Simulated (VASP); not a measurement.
# PtS2 in VASP: notebook, part 2 of 2

VASP 6.6.1. Earlier steps stand in the parts before.

**3. Single point, PBE+D3(BJ)**

This run uses another cell than the first one.

File INCAR:

```
SYSTEM = PtS2
  PREC = Accurate
  ENCUT = 400
  EDIFF = 1E-6
  ISMEAR = 0
  SIGMA = 0.1
  LREAL = .FALSE.
  LASPH = .TRUE.
  NELM = 120
  ALGO = Normal
  ISIF = 2
  LWAVE = .FALSE.
  LCHARG = .TRUE.
  LDIPOL = .TRUE.
  IDIPOL = 3
  DIPOL = 0.5 0.5 0.255
  GGA = PE
  IVDW = 12
  LELF = .TRUE.
  LVHAR = .TRUE.
  LVACPOTAV = .TRUE.
  NBANDS = 18
  GGA_COMPAT = .FALSE.
  NELMDL = -8
```

File KPOINTS:

```
Automatic mesh
0
G
  12 12 1
  0 0 0
```

File POSCAR:

```
PtS2
1.0
    3.4282869062      0.0000000000      0.0000000000
   -1.7141434531      2.9689835522      0.0000000000
    0.0000000000      0.0000000000     23.1700237591
Pt S
1 2
Direct
    0.0000000000      0.0000000000      0.2553949017
    0.3333333333      0.6666666667      0.3165733430
    0.3333333333      0.6666666667      0.1942164603
```

Potentials or basis: VASP PAW PBE potentials, release 64 (Pt, S).

Started as:

```sh
> cat potpaw_PBE.64/Pt/POTCAR potpaw_PBE.64/S/POTCAR > POTCAR
> mpirun -np 1 vasp_std > vasp.out
```

OUTCAR:

```text
SYSTEM = PtS2
   PREC = Accurate
   ENCUT = 400
   EDIFF = 1E-6
   ISMEAR = 0
   LREAL = .FALSE.
   LASPH = .TRUE.
   NELM = 120
   ISIF = 2
   GGA = PE
   IVDW = 12
   NELMDL = -8
 IVDW          = 12

 ion  position               nearest neighbor table
   1  0.000  0.000  0.255-   2 2.43   2 2.43   2 2.43   3 2.43   3 2.43   3 2.43
   2  0.333  0.667  0.317-   1 2.43   1 2.43   1 2.43
   3  0.333  0.667  0.194-   1 2.43   1 2.43   1 2.43

  LATTYP: Found a hexagonal cell.
 ALAT       =     3.4282869062
 C/A-ratio  =     6.7584844539

  Lattice vectors:

 A1 = (   3.4282869062,   0.0000000000,   0.0000000000)
 A2 = (  -1.7141434531,   2.9689835522,   0.0000000000)
 A3 = (   0.0000000000,   0.0000000000,  23.1700237591)

Analysis of symmetry for initial positions (statically):
=====================================================================
 Subroutine PRICEL returns:
 Original cell was already a primitive cell.

 Routine SETGRP: Setting up the symmetry group for a
 hexagonal supercell.

 Subroutine GETGRP returns: Found 12 space group operations
 (whereof  6 operations were pure point group operations)
 out of a pool of 24 trial point group operations.

The static configuration has the point symmetry C_3v.
 The point group associated with its full space group is D_3h.

Analysis of symmetry for dynamics (positions and initial velocities):
=====================================================================
 Subroutine PRICEL returns:
 Original cell was already a primitive cell.

 Routine SETGRP: Setting up the symmetry group for a
 hexagonal supercell.

 Subroutine GETGRP returns: Found 12 space group operations
 (whereof  6 operations were pure point group operations)
 out of a pool of 24 trial point group operations.

The dynamic configuration has the point symmetry C_3v.
 The point group associated with its full space group is D_3h.

 Subroutine INISYM returns: Found 12 space group operations
 (whereof  6 operations are pure point group operations),
[... 115 lines left out ...]
  Thomas-Fermi vector in A             =   1.837355
   LORBIT       =      0    0 simple, 1 ext, 2 COOP (PROOUT), +10 PAW based schemes
   GGA     = PE    functional components
   LHFCALC =     F    Hartree Fock is set to
   AEXX    =    0.0000 exact exchange contribution
   IVDW    =    12    specifies the selected vdW correction
   LEPSILON=     F    determine dielectric tensor
   LRPA    =     F    only Hartree local field effects (RPA)
 non-spin polarized calculation
 Gauss-broadening in eV      SIGMA  =   0.10
  energy-cutoff  :      400.00
  volume of cell :      235.84
 maximum number of plane-waves:      4347
 NGX is ok and might be reduce to    24
   NGX = 11   NGY = 11   NGZ = 75

 number of electron      22.0000004 magnetization

 dipolmoment           0.000000      0.000000     -0.000018 electrons x Angstroem

 Free energy of the ion-electron system (eV)
  ---------------------------------------------------
  ext. energy  EPLUGINS =         0.00000000
  ---------------------------------------------------
  free energy    TOTEN  =       -13.65568714 eV

  energy without entropy =      -13.64835317  energy(sigma->0) =      -13.65202016

 E-fermi :  -2.3317     XC(G=0):  -3.0627

 val. band max:       -2.3940320654   @ k =   0.1667   0.0000   0.0000
 cond. band min:      -2.3098073425   @ k =   0.2500   0.0000   0.0000
 fundamental gap:      0.0842247229
 Fermi energy:        -2.3317247273

 k-point     1 :       0.0000    0.0000    0.0000
  band No.  band energies     occupation
      1     -17.5639      2.00000
      2     -15.6740      2.00000
      3      -9.1098      2.00000
      4      -7.7087      2.00000
      5      -7.7087      2.00000
      6      -7.0065      2.00000
[... 376 lines left out ...]
      5      -7.4678      2.00000
      6      -7.4351      2.00000
[... 10 lines left out ...]
     17       6.6665      0.00000
     18       6.7514      0.00000

------------------------ aborting loop because EDIFF is reached ----------------------------------------

 Edisp (eV)   -0.85306

 E8    (eV) :    -0.3659

  FORCE on cell =-STRESS in cart. coord.  units (eV):
  Direction    XX          YY          ZZ          XY          YZ          ZX
  --------------------------------------------------------------------------------------
  -------------------------------------------------------------------------------------
  Total      -0.10689    -0.10689    -0.18802     0.00000     0.00000     0.00000
  in kB      -0.72616    -0.72616    -1.27733     0.00000     0.00000     0.00000
  external pressure =       -0.91 kB  Pullay stress =        0.00 kB

 VOLUME and BASIS-vectors are now :
 -----------------------------------------------------------------------------
  energy-cutoff  :      400.00
  volume of cell :      235.84
      direct lattice vectors                 reciprocal lattice vectors
     3.428286906  0.000000000  0.000000000     0.291690873  0.168407804  0.000000000
    -1.714143453  2.968983552  0.000000000     0.000000000  0.336815608  0.000000000
     0.000000000  0.000000000 23.170023759     0.000000000  0.000000000  0.043159213

 POSITION                                       TOTAL-FORCE (eV/Angst)
 -----------------------------------------------------------------------------------
      0.00000      0.00000      5.91751         0.000000     -0.000000      0.000000
     -0.00000      1.97932      7.33501        -0.000000      0.000000     -0.060858
     -0.00000      1.97932      4.50000         0.000000     -0.000000      0.060858
 -----------------------------------------------------------------------------------
    total drift:                                0.000000     -0.000000     -0.000233

  FREE ENERGIE OF THE ION-ELECTRON SYSTEM (eV)
  ---------------------------------------------------
  free  energy   TOTEN  =       -14.5087444188 eV

  energy  without entropy=      -14.5014104500  energy(sigma->0) =      -14.50507743

 vacuum level on the upper side and lower side of the slab         2.837         2.837
```

OSZICAR:

```text
N       E                     dE             d eps       ncg     rms          rms(c)
DAV:   1     0.151775398003E+03    0.15178E+03   -0.67100E+03   684   0.736E+02
DAV:   2     0.674978676320E+00   -0.15110E+03   -0.14355E+03   990   0.163E+02
DAV:   3    -0.143842645101E+02   -0.15059E+02   -0.14850E+02   810   0.613E+01
DAV:   4    -0.147107165782E+02   -0.32645E+00   -0.32561E+00   930   0.105E+01
DAV:   5    -0.147180679393E+02   -0.73514E-02   -0.73499E-02   954   0.155E+00
DAV:   6    -0.147183005650E+02   -0.23263E-03   -0.23262E-03   980   0.253E-01
DAV:   7    -0.147183106558E+02   -0.10091E-04   -0.10091E-04   960   0.449E-02
DAV:   8    -0.147183112511E+02   -0.59532E-06   -0.59511E-06   892   0.946E-03    0.187E+01
DAV:   9    -0.140511870920E+02    0.66712E+00   -0.74591E+00   810   0.219E+01    0.138E+01
DAV:  10    -0.138300334552E+02    0.22115E+00   -0.33322E+00   766   0.172E+01    0.507E+00
DAV:  11    -0.136583416060E+02    0.17169E+00   -0.44589E-01   744   0.558E+00    0.665E-01
DAV:  12    -0.136554157842E+02    0.29258E-02   -0.43435E-02   876   0.144E+00    0.233E-01
DAV:  13    -0.136556153740E+02   -0.19959E-03   -0.20839E-03   818   0.313E-01    0.183E-01
DAV:  14    -0.136557201791E+02   -0.10481E-03   -0.33322E-04   810   0.158E-01    0.118E-01
DAV:  15    -0.136556953074E+02    0.24872E-04   -0.17209E-04   808   0.101E-01    0.748E-02
DAV:  16    -0.136556877528E+02    0.75546E-05   -0.36358E-05   894   0.414E-02    0.394E-02
DAV:  17    -0.136556871411E+02    0.61169E-06   -0.51429E-06   876   0.113E-02
   1 F= -.14508744E+02 E0= -.14505077E+02  d E =-.733397E-02
```

stdout:

```text
POSCAR found type information on POSCAR PtS
 POSCAR found :  2 types and       3 ions
 scaLAPACK will be used
 LDA part: xc-table for (Slater+PW92), standard interpolation
 POSCAR, INCAR and KPOINTS ok, starting setup
 FFT: planning ... GRIDC
 FFT: planning ... GRID_SOFT
 FFT: planning ... GRID
 WAVECAR not read
 entering main loop
 -----------------------------------------------------------------------------
|                                                                             |
|           W    W    AA    RRRRR   N    N  II  N    N   GGGG   !!!           |
|           W    W   A  A   R    R  NN   N  II  NN   N  G    G  !!!           |
|           W    W  A    A  R    R  N N  N  II  N N  N  G       !!!           |
|           W WW W  AAAAAA  RRRRR   N  N N  II  N  N N  G  GGG   !            |
|           WW  WW  A    A  R   R   N   NN  II  N   NN  G    G                |
|           W    W  A    A  R    R  N    N  II  N    N   GGGG   !!!           |
|                                                                             |
|     Did not find any points to average over, which means that no vacuum     |
|     field-free region was found. Please increase the size of  your cell     |
|     in the dimension of the dipole correction to obtain accurate            |
|     workfunction values.                                                    |
|                                                                             |
 -----------------------------------------------------------------------------
```

Run time: 72 s. Hardware: 1 thread of Intel Xeon 8481C, shared host; peak memory 0.3 GiB.

Results:

| Item | Value |
| --- | --- |
| Free energy | -14.5087 eV |
| Largest force | 0.061 eV/Å |
| Band gap on the k mesh | zero (bands 11 and 12 overlap by 0.64 eV) |
| Dispersion energy per atom | -0.284 eV |

Forces on the atoms (eV/Å):
```
Pt   0.000  0.000  0.000
S    0.000  0.000 -0.061
S    0.000  0.000  0.061
```

Levels at points of the mesh, in eV from the Fermi level:
```csv
k point,band 7,band 8,band 9,band 10,band 11,band 12,band 13,band 14,band 15,band 16
"(0.00, 0.00, 0.00)",-4.67,-2.51,-1.84,0.35,0.35,0.72,0.72,3.26,4.74,4.81
"(0.50, 0.00, 0.00)",-3.64,-3.01,-2.83,-1.93,-1.56,1.09,1.39,3.55,6.49,6.51
```

Caveat: spin-orbit coupling is left out, which moves the levels of the heavy elements.

**4. Single point, PBE+D3(BJ)**

This run uses another cell than the first one.

Edit INCAR of step 3 so:

```diff
@@ -12,11 +12,8 @@
   LWAVE = .FALSE.
-  LCHARG = .TRUE.
+  LCHARG = .FALSE.
   LDIPOL = .TRUE.
   IDIPOL = 3
-  DIPOL = 0.5 0.5 0.255
+  DIPOL = 0.5 0.5 0.500
   GGA = PE
   IVDW = 12
-  LELF = .TRUE.
-  LVHAR = .TRUE.
-  LVACPOTAV = .TRUE.
   NBANDS = 18
```

File KPOINTS:

```
regular mesh
0
G
  9 9 1
  0 0 0
```

File POSCAR:

```
PtS2
1.0
    3.4370872889      0.0000000000      0.0000000000
   -1.7185436444      2.9766049072      0.0000000000
    0.0000000000      0.0000000000     32.0000000000
Pt S
1 2
Direct
    0.0000000000      0.0000000000      0.5000000000
    0.3333333333      0.6666666667      0.5440915631
    0.3333333333      0.6666666667      0.4559084369
```

Started as:

```sh
> cat potpaw_PBE.64/Pt/POTCAR potpaw_PBE.64/S/POTCAR > POTCAR
> mpirun -np 1 vasp_std > vasp.out
```

It took 55 s on 1 thread of Intel Xeon 8481C, shared host; peak memory 0.34 GiB.

The run converged. Its results:

| Item | Value |
| --- | --- |
| Free energy | -14.4933 eV |
| Largest force | 0.043 eV/Å |
| Band gap on the k mesh | zero (bands 11 and 12 overlap by 0.42 eV) |
| Dispersion energy per atom | -0.283 eV |

Forces in eV/Å, atoms in the order of the input:
```
Pt   0.000  0.000  0.000
S    0.000  0.000 -0.043
S    0.000  0.000  0.043
```

Levels at points of the mesh, in eV from the Fermi level:
| k point | band 9 | band 10 | band 11 | band 12 | band 13 | band 14 |
| --- | --- | --- | --- | --- | --- | --- |
| (0.00, 0.00, 0.00) | -1.77 | 0.37 | 0.37 | 0.76 | 0.76 | 3.25 |

Caveat: spin-orbit coupling is left out, which moves the levels of the heavy elements.

**5. Single point, PBE+D3(BJ)**

This run uses another cell than the first one.

File INCAR:

```
PREC = Accurate ; ENCUT = 400
EDIFF = 1E-6 ; ISMEAR = 0
SIGMA = 0.1 ; LREAL = F
LASPH = T ; NELM = 120
ALGO = Normal ; ISIF = 2
LWAVE = F ; LCHARG = F
LDIPOL = T ; IDIPOL = 3
DIPOL = 0.5 0.5 0.500 ; GGA = PE
IVDW = 12 ; NBANDS = 18
GGA_COMPAT = F ; NELMDL = -8
```

File KPOINTS:

```
regular mesh
0
Gamma
  9 9 1
```

File POSCAR:

```
PtS2
1.0
    3.1196441600      0.0000000000      0.0000000000
   -1.5598220800      2.7016910933      0.0000000000
    0.0000000000      0.0000000000     32.0000000000
Pt S
1 2
Direct
    0.0000000000      0.0000000000      0.5000000000
    0.3333333333      0.6666666667      0.5457623425
    0.3333333333      0.6666666667      0.4542376575
```

Started as:

```sh
> cat potpaw_PBE.64/Pt/POTCAR potpaw_PBE.64/S/POTCAR > POTCAR
> mpirun -np 1 vasp_std > vasp.out
```

It took 73 s on 1 thread of Intel Xeon 8481C, shared host; peak memory 0.27 GiB.

It converged, with:

* Free energy: -13.7548 eV
* Largest force: 2.377 eV/Å
* Band gap on the k mesh: zero (bands 11 and 12 overlap by 0.83 eV)
* Dispersion energy per atom: -0.343 eV

Forces in eV/Å, atoms in the order of the input:
```
Pt   0.000  0.000  0.000
S    0.000  0.000  2.377
S    0.000  0.000 -2.377
```

Levels at points of the mesh, in eV from the Fermi level:
| k point | band 9 | band 10 | band 11 | band 12 | band 13 | band 14 |
| --- | --- | --- | --- | --- | --- | --- |
| (0.00, 0.00, 0.00) | -3.11 | 0.72 | 0.72 | 1.12 | 1.12 | 4.06 |

Caveat: spin-orbit coupling is left out, which moves the levels of the heavy elements.

**6. The runs side by side**

```tsv
cell	k mesh	gap on the mesh (eV)	largest force (eV/Å)
a = 3.428, b = 3.428, c = 18.335 Å, angles 90.0, 90.0, 120.0°, 3 atoms, atomic positions A	9 × 9 × 1	none	0.05
a = 3.428, b = 3.428, c = 23.170 Å, angles 90.0, 90.0, 120.0°, 3 atoms, atomic positions A	12 × 12 × 1	none	0.06
a = 3.437, b = 3.437, c = 32.000 Å, angles 90.0, 90.0, 120.0°, 3 atoms, atomic positions B	9 × 9 × 1	none	0.04
a = 3.120, b = 3.120, c = 32.000 Å, angles 90.0, 90.0, 120.0°, 3 atoms, atomic positions C	9 × 9 × 1	none	2.38
```

Alike in all rows: task single point; level PBE+D3(BJ); potentials or basis VASP PAW PBE potentials, release 64 (Pt, S); no spin polarisation; cutoff (eV) 400; smearing gaussian 0.1 eV.

Caveats: spin-orbit coupling is left out, which moves the levels of the heavy elements.

Absolute energies hang on the potentials; compare differences alone.

The gap in the log of VASP goes by the Fermi energy; the results here count the filled bands.